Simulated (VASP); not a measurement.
# VN2 (I4/mcm) in VASP: a series of runs

Runs on VN2. Level: PBE. Tasks: single point.

Everything below comes from runs of VASP 6.6.1. Logs are shortened: lines on timing, memory, paths and dates and some standing lists are left out, and cuts for length are marked.

**1. The cell of the first run**

Symmetry: I4/mcm, No. 140, tetragonal system. The conventional cell has a = 4.546 Å, b = 4.546 Å, c = 4.458 Å, α = 90.00°, β = 90.00°, γ = 90.00°. Within 2.8 Å of V (site symmetry 422) lie 8 N at 2.14 Å and 2 V at 2.23 Å. N (site symmetry m2m) has 1 N at 1.46 Å within 1.9 Å.

**2. Single point, PBE**

INCAR

```
SYSTEM = VN2
  PREC = Accurate
  ENCUT = 520
  EDIFF = 1E-7
  ISMEAR = 0
  SIGMA = 0.15
  LREAL = .FALSE.
  LASPH = .TRUE.
  NELM = 60
  ALGO = Normal
  ISIF = 2
  LWAVE = .FALSE.
  LCHARG = .FALSE.
  GGA = PE
  NBANDS = 32
```

KPOINTS

```
regular mesh
0
G
  18 18 18
  0 0 0
```

POSCAR

```
VN2
1.0
   -2.2732198812      2.2732198812      2.2291520296
    2.2732198812     -2.2732198812      2.2291520296
    2.2732198812      2.2732198812     -2.2291520296
V N
2 4
Direct
    0.2500000000      0.2500000000      0.0000000000
    0.7500000000      0.7500000000      0.0000000000
    0.1135731475      0.6135731475      0.7271462950
    0.6135731475      0.8864268525      0.5000000000
    0.8864268525      0.3864268525      0.2728537050
    0.3864268525      0.1135731475      0.5000000000
```

Potentials or basis: VASP PAW PBE potentials, release 64 (V_sv, N).

Command:

```console
cat potpaw_PBE.64/V_sv/POTCAR potpaw_PBE.64/N/POTCAR > POTCAR
mpirun -np 1 vasp_std > vasp.out
```

OUTCAR:

```text
SYSTEM = VN2
   PREC = Accurate
   ENCUT = 520
   EDIFF = 1E-7
   ISMEAR = 0
   LREAL = .FALSE.
   LASPH = .TRUE.
   NELM = 60
   ISIF = 2
   GGA = PE

 ion  position               nearest neighbor table
   1  0.250  0.250  0.000-   5 2.14   4 2.14   3 2.14   5 2.14   6 2.14   6 2.14   3 2.14   4 2.14
                             2 2.23   2 2.23
   2  0.750  0.750  0.000-   6 2.14   5 2.14   3 2.14   4 2.14   5 2.14   4 2.14   6 2.14   3 2.14
                             1 2.23   1 2.23
   3  0.114  0.614  0.727-   5 1.46   1 2.14   1 2.14   2 2.14   2 2.14
   4  0.614  0.886  0.500-   6 1.46   2 2.14   1 2.14   2 2.14   1 2.14
   5  0.886  0.386  0.273-   3 1.46   2 2.14   1 2.14   2 2.14   1 2.14
   6  0.386  0.114  0.500-   4 1.46   1 2.14   2 2.14   1 2.14   2 2.14

  LATTYP: Found a body centered tetragonal cell.
 ALAT       =     4.5464397624
 C/A-ratio  =     0.9806143471

  Lattice vectors:

 A1 = (  -2.2732198812,   2.2732198812,   2.2291520296)
 A2 = (   2.2732198812,  -2.2732198812,   2.2291520296)
 A3 = (   2.2732198812,   2.2732198812,  -2.2291520296)

Analysis of symmetry for initial positions (statically):
=====================================================================
 Subroutine PRICEL returns:
 Original cell was already a primitive cell.

 Routine SETGRP: Setting up the symmetry group for a
 body centered tetragonal supercell.

 Subroutine GETGRP returns: Found 16 space group operations
 (whereof  8 operations were pure point group operations)
 out of a pool of 16 trial point group operations.

The static configuration has the point symmetry C_4h.
 The point group associated with its full space group is D_4h.

Analysis of symmetry for dynamics (positions and initial velocities):
=====================================================================
 Subroutine PRICEL returns:
 Original cell was already a primitive cell.

 Routine SETGRP: Setting up the symmetry group for a
 body centered tetragonal supercell.

 Subroutine GETGRP returns: Found 16 space group operations
 (whereof  8 operations were pure point group operations)
 out of a pool of 16 trial point group operations.

The dynamic configuration has the point symmetry C_4h.
 The point group associated with its full space group is D_4h.

 Subroutine INISYM returns: Found 16 space group operations
 (whereof  8 operations are pure point group operations),
 and found     1 'primitive' translations

----------------------------------------------------------------------------------------

                                     Primitive cell

  volume of cell :      46.0768

  direct lattice vectors                    reciprocal lattice vectors
    -2.273219881  2.273219881  2.229152030     0.000000000  0.219952326  0.224300538
     2.273219881 -2.273219881  2.229152030     0.219952326  0.000000000  0.224300538
     2.273219881  2.273219881 -2.229152030     0.219952326  0.219952326  0.000000000

  length of vectors
     3.912055218  3.912055218  3.912055218     0.314149259  0.314149259  0.311059562

  position of ions in fractional coordinates (direct lattice)
     0.250000000  0.250000000  0.000000000
     0.750000000  0.750000000  0.000000000
     0.113573147  0.613573147  0.727146295
     0.613573147  0.886426853  0.500000000
     0.886426853  0.386426853  0.272853705
     0.386426853  0.113573147  0.500000000

  ion indices of the primitive-cell ions
   primitive index   ion index
                 1           1
                 2           2
                 3           3
                 4           4
                 5           5
                 6           6

----------------------------------------------------------------------------------------

 KPOINTS: regular mesh

Automatic generation of k-mesh.
 Grid dimensions read from file:
 generate k-points for:   18   18   18

 Generating k-lattice:

  Cartesian coordinates                     Fractional coordinates (reciprocal lattice)
     0.000000000  0.012219574  0.012461141     0.055555556  0.000000000  0.000000000
     0.012219574  0.000000000  0.012461141     0.000000000  0.055555556  0.000000000
     0.012219574  0.012219574  0.000000000     0.000000000  0.000000000  0.055555556

  Length of vectors
     0.017452737  0.017452737  0.017281087

  Shift w.r.t. Gamma in fractional coordinates (k-lattice)
     0.000000000  0.000000000  0.000000000

 Subroutine IBZKPT returns following result:
 ===========================================

 Found    480 irreducible k-points:

 Following reciprocal coordinates:
            Coordinates               Weight
  0.000000  0.000000  0.000000      1.000000
  0.055556 -0.000000  0.000000      8.000000
  0.111111 -0.000000  0.000000      8.000000
  0.166667  0.000000  0.000000      8.000000
  0.222222  0.000000  0.000000      8.000000
  0.277778 -0.000000  0.000000      8.000000
[... 16 lines left out ...]
 -0.277778  0.055556 -0.000000     16.000000
 -0.222222  0.055556  0.000000     16.000000
 [... further k-points ...]
   k-points           NKPTS =    480   k-points in BZ     NKDIM =    480   number of bands    NBANDS=     32
   number of dos      NEDOS =    301   number of ions     NIONS =      6
   total plane-waves  NPLWV =  27000
   dimension x,y,z NGX =    30 NGY =   30 NGZ =   30
   dimension x,y,z NGXF=    60 NGYF=   60 NGZF=   60
   ions per type =               2   4
   NGX,Y,Z   is equivalent  to a cutoff of  12.75, 12.75, 12.75 a.u.
   NGXF,Y,Z  is equivalent  to a cutoff of  25.50, 25.50, 25.50 a.u.
 SYSTEM =  VN2
   PREC   = accura    normal or accurate (medium, high low for compatibility)
   ISTART =      0    job   : 0-new  1-cont  2-samecut
   ICHARG =      2    charge: 1-file 2-atom 10-const
   ISPIN  =      1    spin polarized calculation?
   LNONCOLLINEAR =      F non collinear calculations
   LSORBIT =      F    spin-orbit coupling
   LASPH  =      T    aspherical Exc in radial PAW
   ENCUT  =  520.0 eV  38.22 Ry    6.18 a.u.   7.27  7.27  7.27*2*pi/ulx,y,z
   NELM   =     60;   NELMIN=  2; NELMDL= -5     # of ELM steps
   EDIFF  = 0.1E-06   stopping-criterion for ELM
   LREAL  =      F    real-space projection
   EDIFFG = 0.1E-05   stopping-criterion for IOM
   NSW    =      0    number of steps for IOM
   IBRION =     -1    ionic relax: 0-MD 1-quasi-New 2-CG
   NFREE  =      0    steps in history (QN), initial steepest desc. (CG)
   ISIF   =      2    stress and relaxation
   ISYM   =      2    0-nonsym 1-usesym 2-fastsym
   POTIM  = 0.5000    time-step for ionic-motion
   TEBEG  =    0.0;   TEEND  =   0.0 temperature during run
   PSTRESS=    0.0 pullay stress
   NELECT =      46.0000    total number of electrons
   NUPDOWN=      -1.0000    fix difference up-down
   EMIN   =  10.00;   EMAX   =-10.00  energy-range for DOS
   EFERMI =   0.00;   METHOD = LEGACY
   ISMEAR =     0;   SIGMA  =   0.15  broadening in eV -4-tet -1-fermi 0-gaus
   EFERMI_NEDOS =   21; number of points for ismear=-14 and -15
   IALGO  =     38    algorithm
   IMIX   =      4    mixing-type and parameters
     AMIX     =   0.40;   BMIX     =  1.00
     AMIX_MAG =   1.60;   BMIX_MAG =  1.00
  volume/ion in A,a.u.               =       7.68        51.82
  Fermi-wavevector in a.u.,A,eV,Ry     =   1.636188  3.091947 36.424317  2.677112
  Thomas-Fermi vector in A             =   2.727536
   LORBIT       =      0    0 simple, 1 ext, 2 COOP (PROOUT), +10 PAW based schemes
   GGA     = PE    functional components
   LHFCALC =     F    Hartree Fock is set to
   AEXX    =    0.0000 exact exchange contribution
   IVDW    =     0    specifies the selected vdW correction
   LEPSILON=     F    determine dielectric tensor
   LRPA    =     F    only Hartree local field effects (RPA)
 non-spin polarized calculation
 Gauss-broadening in eV      SIGMA  =   0.15
  energy-cutoff  :      520.00
  volume of cell :       46.08
 maximum number of plane-waves:      1256
 NGX is ok and might be reduce to    30

 number of electron      45.9999991 magnetization

 Free energy of the ion-electron system (eV)
  ---------------------------------------------------
  ext. energy  EPLUGINS =         0.00000000
  ---------------------------------------------------
  free energy    TOTEN  =       -51.68195657 eV

  energy without entropy =      -51.66951725  energy(sigma->0) =      -51.67573691

 E-fermi :  10.9217     XC(G=0): -13.6773

 val. band max:       10.9156979346   @ k =   0.3889   0.1111   0.1111
 cond. band min:      10.9230090815   @ k =  -0.4444   0.3333   0.0000
 fundamental gap:      0.0073111469
 Fermi energy:        10.9217221002

 k-point     1 :       0.0000    0.0000    0.0000
  band No.  band energies     occupation
      1     -54.4737      2.00000
      2     -54.0575      2.00000
      3     -29.1447      2.00000
      4     -28.2693      2.00000
      5     -28.2693      2.00000
      6     -28.0449      2.00000
[... 24 lines left out ...]
     31      13.6123      0.00000
     32      15.8801      0.00000

 k-point     2 :       0.0556   -0.0000    0.0000
  band No.  band energies     occupation
      1     -54.4707      2.00000
      2     -54.0607      2.00000
      3     -29.1302      2.00000
      4     -28.2680      2.00000
      5     -28.2679      2.00000
      6     -28.0470      2.00000
[... 24 lines left out ...]
     31      13.6194      0.00000
     32      15.8341      0.00000

 k-point     3 :       0.1111   -0.0000    0.0000
  band No.  band energies     occupation
      1     -54.4615      2.00000
      2     -54.0704      2.00000
      3     -29.0873      2.00000
      4     -28.2644      2.00000
      5     -28.2637      2.00000
      6     -28.0531      2.00000
[... 24 lines left out ...]
     31      13.7020      0.00000
     32      15.7009      0.00000

 k-point     4 :       0.1667    0.0000    0.0000
  band No.  band energies     occupation
      1     -54.4466      2.00000
      2     -54.0861      2.00000
      3     -29.0168      2.00000
      4     -28.2582      2.00000
      5     -28.2568      2.00000
      6     -28.0631      2.00000
[... 654 lines left out ...]
     31      14.1761      0.00000
     32      14.7558      0.00000

 k-point    23 :      -0.2778    0.0556   -0.0000
  band No.  band energies     occupation
      1     -54.4253      2.00000
      2     -54.1083      2.00000
      3     -28.9231      2.00000
      4     -28.2646      2.00000
      5     -28.2465      2.00000
      6     -28.0777      2.00000
[... 24 lines left out ...]
     31      14.1628      0.00000
     32      15.0108      0.00000

 k-point    24 :      -0.2222    0.0556    0.0000
  band No.  band energies     occupation
      1     -54.4457      2.00000
      2     -54.0868      2.00000
      3     -29.0190      2.00000
      4     -28.2714      2.00000
      5     -28.2560      2.00000
      6     -28.0642      2.00000
[... 24 lines left out ...]
     31      14.0838      0.00000
     32      15.2792      0.00000

 [... further k-points ...]
[... 5 lines left out ...]
  --------------------------------------------------------------------------------------
  -------------------------------------------------------------------------------------
  Total      -10.7876562    -10.7876562     22.2640138      0.0000000      0.0000000      0.0000000
  in kB     -375.1069478   -375.1069478    774.1613277      0.0000000      0.0000000      0.0000000
  external PRESSURE =       7.9824773 kB  Pullay stress =       0.0000000 kB

 VOLUME and BASIS-vectors are now :
 -----------------------------------------------------------------------------
  energy-cutoff  :      520.00
  volume of cell :       46.08
      direct lattice vectors                 reciprocal lattice vectors
    -2.273219881  2.273219881  2.229152030     0.000000000  0.219952326  0.224300538
     2.273219881 -2.273219881  2.229152030     0.219952326  0.000000000  0.224300538
     2.273219881  2.273219881 -2.229152030     0.219952326  0.219952326  0.000000000

 POSITION                                       TOTAL-FORCE (eV/Angst)
 -----------------------------------------------------------------------------------
      0.00000      0.00000      1.11458        -0.000000      0.000000     -0.000000
      0.00000      0.00000      3.34373        -0.000000      0.000000     -0.000000
      2.78957      0.51635      0.00000        -0.310493     -0.310493      0.000000
      1.75687      0.51635      2.22915         0.310493     -0.310493     -0.000000
     -0.51635      1.75687      2.22915         0.310493      0.310493     -0.000000
      0.51635      1.75687      0.00000        -0.310493      0.310493     -0.000000
 -----------------------------------------------------------------------------------
    total drift:                                0.000000     -0.000000      0.000000

  FREE ENERGIE OF THE ION-ELECTRON SYSTEM (eV)
  ---------------------------------------------------
  free  energy   TOTEN  =       -51.6819565664 eV

  energy  without entropy=      -51.6695172499  energy(sigma->0) =      -51.67573691
```

Run time: 7.2 min. Hardware: 1 thread of Intel Xeon Platinum 8488C (Sapphire Rapids), shared host; peak memory 0.6 GiB.

Results:

```yaml
Free_energy: -51.6820 eV
Pressure: 0.8 GPa
Largest_force: 0.439 eV/Å
Band_gap_on_the_k_mesh: zero (band 23 reaches 11.16 eV, above the bottom of band 24 at 10.75 eV)
```

Forces on the atoms (eV/Å):
```
V    0.000  0.000  0.000
V    0.000  0.000  0.000
N   -0.310 -0.310  0.000
N    0.310 -0.310  0.000
N    0.310  0.310  0.000
N   -0.310  0.310  0.000
```

Stress tensor (GPa, compression positive):
```
-37.51   0.00   0.00
  0.00 -37.51   0.00
  0.00   0.00  77.42
```

Caveat: the run has no spin polarisation.

**3. Single point, PBE**

This run uses another cell than the first one, of the same volume but with other edges.

INCAR

```
SYSTEM = VN2
PREC = Accurate ; ENCUT = 520
EDIFF = 1E-7 ; ISMEAR = 0
SIGMA = 0.15 ; LREAL = .FALSE.
LASPH = .TRUE. ; NELM = 100
ALGO = Normal ; ISIF = 2
LWAVE = .FALSE. ; LCHARG = .TRUE.
GGA = PE ; LELF = .TRUE.
LVHAR = .TRUE. ; NBANDS = 32
```

KPOINTS

```
Automatic mesh
0
G
  18 18 18
  0 0 0
```

Changes to POSCAR since step 2:

```diff
@@ -2,5 +2,5 @@
 1.0
-   -2.2732198812      2.2732198812      2.2291520296
-    2.2732198812     -2.2732198812      2.2291520296
-    2.2732198812      2.2732198812     -2.2291520296
+   -2.0263789820      2.0263789820      2.8053124269
+    2.0263789820     -2.0263789820      2.8053124269
+    2.0263789820      2.0263789820     -2.8053124269
 V N
```

Potentials or basis: VASP PAW PBE potentials, release 64 (V_sv, N).

Command:

```console
cat potpaw_PBE.64/V_sv/POTCAR potpaw_PBE.64/N/POTCAR > POTCAR
mpirun -np 1 vasp_std > vasp.out
```

Wall time 8.7 min (1 thread of Intel Xeon Platinum 8488C (Sapphire Rapids), shared host); peak memory 0.6 GiB.

It converged, with:

- Free energy: -51.8681 eV
- Pressure: 13.0 GPa
- Largest force: 1.247 eV/Å
- Band gap on the k mesh: zero (band 23 reaches 11.98 eV, above the bottom of band 24 at 11.07 eV)

Forces in eV/Å, atoms in the order of the input:
```
V    0.000  0.000  0.000
V    0.000  0.000  0.000
N    0.882  0.882  0.000
N   -0.882  0.882  0.000
N   -0.882 -0.882  0.000
N    0.882 -0.882  0.000
```

Stress tensor (GPa, compression positive):
```
 42.77   0.00   0.00
  0.00  42.77   0.00
  0.00   0.00 -46.46
```

Levels at points of the mesh, in eV from the Fermi level:
```
           k point  band 20  band 21  band 22  band 23  band 24  band 25  band 26  band 27
(0.00, 0.00, 0.00)    -2.81    -2.24    -2.24    -0.98     0.56     0.77     0.77     1.40
(0.50, 0.00, 0.00)    -3.05    -2.64    -2.64     0.45     0.45     0.74     0.74     0.87
(0.50, 0.50, 0.00)    -3.75    -2.33    -2.10    -0.36     0.52     0.92     1.41     1.49
(0.50, 0.50, 0.50)    -3.00    -3.00    -1.34    -0.70     0.55     0.83     1.00     1.66
```

Caveat: the run has no spin polarisation; forces of over 1 eV/Å act on the atoms, so gaps and moduli don't describe the material at rest.

[end of part 1 of 2]
